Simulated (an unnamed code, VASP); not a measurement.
## Sb: VASP beside the unnamed code

INCAR

```
SYSTEM = Sb
ALGO     = Normal         ! electronic algorithm
DIPOL    = 0.5 0.5 0.327
EDIFF    = 1E-6           ! SCF threshold, eV
ENCUT    = 520            ! plane-wave cutoff, eV
GGA      = PE             ! functional
IDIPOL   = 3            
ISIF     = 2              ! what is computed and relaxed
ISMEAR   = -1             ! smearing method
LASPH    = .TRUE.         ! aspherical terms in the spheres
LCHARG   = .FALSE.        ! write CHGCAR
LDIPOL   = .TRUE.       
LREAL    = .FALSE.        ! projectors in reciprocal space
LWAVE    = .FALSE.        ! write WAVECAR
NBANDS   = 18             ! bands
NELM     = 100            ! most SCF steps
PREC     = Accurate       ! precision mode
SIGMA    = 0.02           ! smearing width, eV
```

Contents of KPOINTS:

```
k-points
0
G
  6 6 1
  0 0 0
```

File POSCAR:

```
Sb
1.0
    5.1294153392      0.0000000000      0.0000000000
    0.0000000000      4.1128741301      0.0000000000
    0.0000000000      0.0000000000     29.0216962420
Sb
4
Direct
    0.0564372717      0.0000000000      0.3752430688
    0.4435627283      0.5000000000      0.3752430688
    0.5564372717      0.5000000000      0.2794395467
    0.9435627283      0.0000000000      0.2794395467
```

Input for the unnamed code:

```yaml
crystal:
  lattice:
    - [5.1294153392, 0.0, 0.0]
    - [0.0, 4.1128741301, 0.0]
    - [0.0, 0.0, 29.021696242]
  atoms:
    - { symbol: Sb, position: [0.0564372717, 0.0, 0.3752430688] }
    - { symbol: Sb, position: [0.4435627283, 0.5, 0.3752430688] }
    - { symbol: Sb, position: [0.5564372717, 0.5, 0.2794395467] }
    - { symbol: Sb, position: [0.9435627283, 0.0, 0.2794395467] }
  periodic: [true, true, false]
kpoints:
  mp_grid: { grid: [6, 6, 1] }
  band_path:
    path:
      - [0.0, 0.0, 0.0]
      - [0.5, 0.0, 0.0]
      - [0.5, 0.5, 0.0]
      - [0.0, 0.5, 0.0]
      - [0.4, 0.0, 0.0]
      - [0.389323, 0.0, 0.0]
    npoints: 1
hamiltonian:
  xc: pbe
scf:
  occupations: { method: fermi_dirac, width: 0.02 }
  n_extra_bands: 5
output:
  forces: true
  stress: true
  eigenvalues: true
```

Change from the starting cell: uniaxial_y strain -3.0%.

Alike in both runs: task single point; functional PBE; k mesh 6 × 6 × 1; occupations fermi-dirac, width 0.02 eV; no spin polarisation.

|  | VASP | unnamed code |
| --- | --- | --- |
| version | VASP 6.6.1 | unnamed code |
| potentials or method | VASP PAW PBE potentials, release 64 (Sb) | plane waves, PAW |
| plane-wave cutoff (eV) | 520 | 420 |
| valence electrons in the cell | 20 | 60 |

|  | VASP | unnamed code | unnamed code less VASP |
| --- | --- | --- | --- |
| rms of the force components (eV/Å) | 0.190 | 0.157 | -0.0329 |

Atom by atom the forces differ by 0.033 eV/Å (rms over components). With one functional, cell and mesh, what is left measures potentials, basis and numerics. VASP's potentials hold 20 valence electrons a cell and the unnamed code's 60, so a difference there can come from the potentials and not from the codes.

Spin-orbit coupling is off throughout.

Time and hardware:

- unnamed code: 9.3 s of wall time on 4 threads of an Arm Neoverse V1, started by `dft run input.yaml --threads 4 --pin off --max-ram 5529MiB --backend cpu --events-out ev --progress --plain --runs-dir out`.

Each run was timed once on a host shared with other jobs, which can slow it. A time includes anything else that the run computed. The unnamed code was a development build.
